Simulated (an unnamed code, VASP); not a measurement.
SiN: VASP beside the unnamed code

INCAR

```
  PREC = Accurate
  ENCUT = 600
  EDIFF = 1E-7
  ISMEAR = 0
  SIGMA = 0.2
  LREAL = False
  LASPH = True
  NELM = 120
  ALGO = Normal
  ISIF = 3
  LWAVE = False
  LCHARG = False
  GGA = PE
  IBRION = 2
  NSW = 36
  EDIFFG = -0.08
  GGA_COMPAT = False
  NELMIN = 4
```

File KPOINTS:

```
Automatic mesh
0
Gamma
  7 7 7
```

Contents of POSCAR:

```
SiN
1.0
    0.0000000000      2.3191221400      2.3191221400
    2.3191221400      0.0000000000      2.3191221400
    2.3191221400      2.3191221400      0.0000000000
Si N
1 1
Direct
    0.0000000000      0.0000000000      0.0000000000
    0.5000000000      0.5000000000      0.5000000000
```

Input for the unnamed code:

```yaml
crystal:
  lattice:
    - [0.0, 2.31912214, 2.31912214]
    - [2.31912214, 0.0, 2.31912214]
    - [2.31912214, 2.31912214, 0.0]
  atoms:
    - { symbol: Si, position: [0.0, 0.0, 0.0] }
    - { symbol: "N", position: [0.5, 0.5, 0.5] }
basis:
  ecutwfc: 420
kpoints:
  mp_grid: { grid: [7, 7, 7] }
hamiltonian:
  xc: pbe
scf:
  occupations: { method: gaussian, width: 0.2 }
  lower_state_search: "off"
output:
  forces: true
  stress: true
  eigenvalues: true
relax:
  adjacent_minimum: "off"
  f_tol: 0.08
  max_steps: 16
  cell: { stress_tol: 0.8 }
```

Change from the starting cell: species swapped into the EuSe type (Fm-3m, No. 225).

Alike in both runs: task relaxation of cell and atoms; functional PBE; k mesh 7 × 7 × 7; occupations gaussian, width 0.2 eV; no spin polarisation.

```csv
,VASP,unnamed code
version,VASP 6.6.1,unnamed code
potentials or method,"VASP PAW PBE potentials, release 64 (Si, N), cutoff 600 eV","scalar-relativistic, plane waves, PAW"
valence electrons in the cell,9,9
```

|  | VASP | unnamed code | unnamed code less VASP |
| --- | --- | --- | --- |
| gap on the k mesh at the Fermi level, each at its own relaxed structure (eV) | none | none | - |
| relaxed volume (Å³/atom) | 9.65 | 9.69 | +0.038 |
| relaxed cell length with the largest relative difference (Å) | 3.011 | 3.015 | +0.0039 |

A gap of «none» marks a metal or a gap that the smearing closes.

Noted on VASP's run: the volume moved by over 15 %.

Run times:

- unnamed code: 9.1 s of wall time on 1 thread of an AMD EPYC (Zen 3), started by `dft run input.yaml --threads 1 --pin off --max-ram 2560MiB --backend cpu --events-out ev --progress --plain --runs-dir out`.

Each run was timed once on a host shared with other jobs, which can slow it. The unnamed code's time covers its whole relaxation, of 6 steps. The unnamed code was a development build. These times show the scale of the cost.
